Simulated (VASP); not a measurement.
Wanted: the native input for a VASP 6.6.1 run.

| Quantity | Value |
| --- | --- |
| Task | single point |
| Functional | PBE |
| Potentials or basis | VASP PAW PBE potentials, release 64 (Al, Ni) |
| Cutoff | 600 eV |
| k mesh | 8 × 8 × 8 |
| Occupations | fermi-dirac, width 0.1 eV |
| Spin | collinear spin |
| Starting moments | [0.0, 0.1, 0.1, 0.1] μB |
| Dipole correction | no |
| Further INCAR settings | ALGO = Normal; EDIFF = 1e-06; NBANDS = 28 |

The structure of AlNi3 lies in POSCAR:

```
AlNi3
1.0
    3.6000000000      0.0000000000      0.0000000000
    0.0000000000      3.6000000000      0.0000000000
    0.0000000000      0.0000000000      3.6000000000
Al Ni
1 3
Direct
    0.0000000000      0.0000000000      0.0000000000
    0.5000000000      0.5000000000      0.0000000000
    0.5000000000      0.0000000000      0.5000000000
    0.0000000000      0.5000000000      0.5000000000
```

These files were run (other wordings do the same):

INCAR

```
SYSTEM = AlNi3
PREC     = Accurate       ! precision mode
ENCUT    = 600            ! plane-wave cutoff, eV
EDIFF    = 1E-6           ! SCF threshold, eV
ISMEAR   = -1             ! smearing method
SIGMA    = 0.1            ! smearing width, eV
LREAL    = .False.        ! projectors in reciprocal space
LASPH    = .True.         ! aspherical terms in the spheres
NELM     = 200            ! most SCF steps
ALGO     = Normal         ! electronic algorithm
ISIF     = 2              ! what is computed and relaxed
LWAVE    = .False.        ! write WAVECAR
LCHARG   = .True.         ! write CHGCAR
ISPIN    = 2              ! spin polarisation
MAGMOM   = 0 0.1 0.1 0.1  ! initial moments
LORBIT   = 11             ! projections on sites
LMAXMIX  = 4              ! l up to which the mixer works
GGA      = PE             ! functional
LELF     = .True.         ! ELF
LVHAR    = .True.       
NBANDS   = 28             ! bands
GGA_COMPAT= .False.
```

KPOINTS

```
Automatic mesh
0
Gamma
  8 8 8
  0 0 0
```

Potentials or basis: VASP PAW PBE potentials, release 64 (Al, Ni).

Run with:

```sh
$ cat potpaw_PBE.64/Al/POTCAR potpaw_PBE.64/Ni/POTCAR > POTCAR
$ mpirun -np 1 vasp_std > vasp.out
```

It gave:

The pressure is -4.6 GPa. The net moment is 0.08 μB per cell. The site moments are Al -0.00; Ni +0.03 μB and the valence electrons inside the program's atomic spheres are Al 0.78; Ni 9.33.

Caveat: the cell stands under tension.

Run time: 94 s on 1 thread of Intel Xeon 8481C, on a shared host, peak memory 0.24 GiB.
